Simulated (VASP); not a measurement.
Input of a VASP 6.6.1 run:

The input INCAR:

```
PREC = Accurate
ENCUT = 600
EDIFF = 1E-7
ISMEAR = 0
SIGMA = 0.01
LREAL = False
LASPH = True
NELM = 100
ALGO = Normal
ISIF = 3
LWAVE = False
LCHARG = False
GGA = PS
IBRION = 2
NSW = 100
EDIFFG = -0.002
PSTRESS = 40.0
```

File KPOINTS:

```
Automatic mesh
0
Gamma
  6 6 6
```

The input POSCAR:

```
KBr
1.0
    0.0000000000      3.2745238013      3.2745238013
    3.2745238013      0.0000000000      3.2745238013
    3.2745238013      3.2745238013      0.0000000000
K Br
1 1
Direct
    0.0000000000      0.0000000000      0.0000000000
    0.5000000000      0.5000000000      0.5000000000
```

Potentials or basis: VASP PAW PBE potentials, release 64 (K_sv, Br).

Run with:

```console
$ cat potpaw_PBE.64/K_sv/POTCAR potpaw_PBE.64/Br/POTCAR > POTCAR
$ mpirun -np 1 vasp_std > vasp.out
```

Task: What does it give for the band gap on the k mesh?

Result: 4.80 eV.

Task: Estimate the space group after relaxing (to 0.1 Å).

Result: Fm-3m (No. 225).

Task: Predict the relaxed cell.

Result: a = 4.382 Å, b = 4.382 Å, c = 4.382 Å, α = 60.00°, β = 60.00°, γ = 60.00°.

The path:
```
step  energy change (eV)  largest force (eV/Å)  pressure (GPa)  volume (Å³)
   1              0.0000                0.0000            0.07        70.22
   2              0.0670                0.0000            2.82        61.83
   3              0.1123                0.0000            3.91        59.66
   4              0.1172                0.0000            4.03        59.46
   5              0.1162                0.0000            4.00        59.50
```

Caveat: the cell is relaxed towards a set pressure, so the run minimises the enthalpy, not the energy; the volume moved by over 15 % at a fixed basis, so the end points are rough; the PAW data sets were made with another functional, which shifts forces and pressure a little.

The PBEsol cell relaxation behind this (2 atoms in its input) took 99 s (wall time) on one MPI rank of Intel Xeon Platinum 8488C (Sapphire Rapids). The host was shared with other jobs, which can slow a run.
